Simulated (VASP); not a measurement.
Set up this calculation in VASP 6.6.1, as the native input.

```yaml
Task: single point
Functional: LDA
Potentials_or_basis: VASP PAW LDA potentials, release 64 (Sn_d, O)
Cutoff: 520 eV
k_mesh: 6 × 6 × 8
Occupations: gaussian, width 0.05 eV
Spin: no spin polarisation
Dipole_correction: no
Further_INCAR_settings: ALGO = Normal; EDIFF = 1e-07; NBANDS = 35
```

The structure of SnO2 lies in POSCAR:

```
SnO2
1.0
    4.7212714757      0.1770476803      0.0000000000
    0.1771592432      4.7242464866      0.0000000000
    0.0000000000      0.0000000000      3.1900194031
Sn O
2 4
Direct
    0.5000000000      0.5000000000      0.5000000000
    0.0000000000      0.0000000000      0.0000000000
    0.3055669669      0.3065721211      0.0000000000
    0.8055669669      0.1934278789      0.5000000000
    0.1944330331      0.8065721211      0.5000000000
    0.6944330331      0.6934278789      0.0000000000
```

This cell differs from its parent crystal: strain +0.0750 x Voigt [0, 0, 0, 0, 0, 1].

These files were run (other wordings do the same):

INCAR

```
SYSTEM = SnO2
PREC = Accurate
ENCUT = 520
EDIFF = 1E-7
ISMEAR = 0
SIGMA = 0.05
LREAL = .False.
LASPH = .True.
NELM = 100
ALGO = Normal
ISIF = 2
LWAVE = .False.
LCHARG = .False.
GGA = CA
NBANDS = 35
```

KPOINTS

```
regular mesh
0
Gamma
  6 6 8
  0 0 0
```

Potentials or basis: VASP PAW LDA potentials, release 64 (Sn_d, O).

The run is started by

```bash
$ cat potpaw_LDA.64/Sn_d/POTCAR potpaw_LDA.64/O/POTCAR > POTCAR
$ mpirun -np 1 vasp_std > vasp.out
```

It gave:

```
Pressure               : 2.6 GPa
Largest force          : 0.387 eV/Å
Band gap on the k mesh : 1.19 eV
```

Caveat: the cell differs from its parent crystal (strain +0.0750 x Voigt [0, 0, 0, 0, 0, 1]); spin-orbit coupling is left out, which moves the levels of the heavy elements.

Wall time 3 min on 1 thread of Intel(R) Xeon(R) Platinum 8488C (Sapphire Rapids) (shared host), peak memory 0.29 GiB.
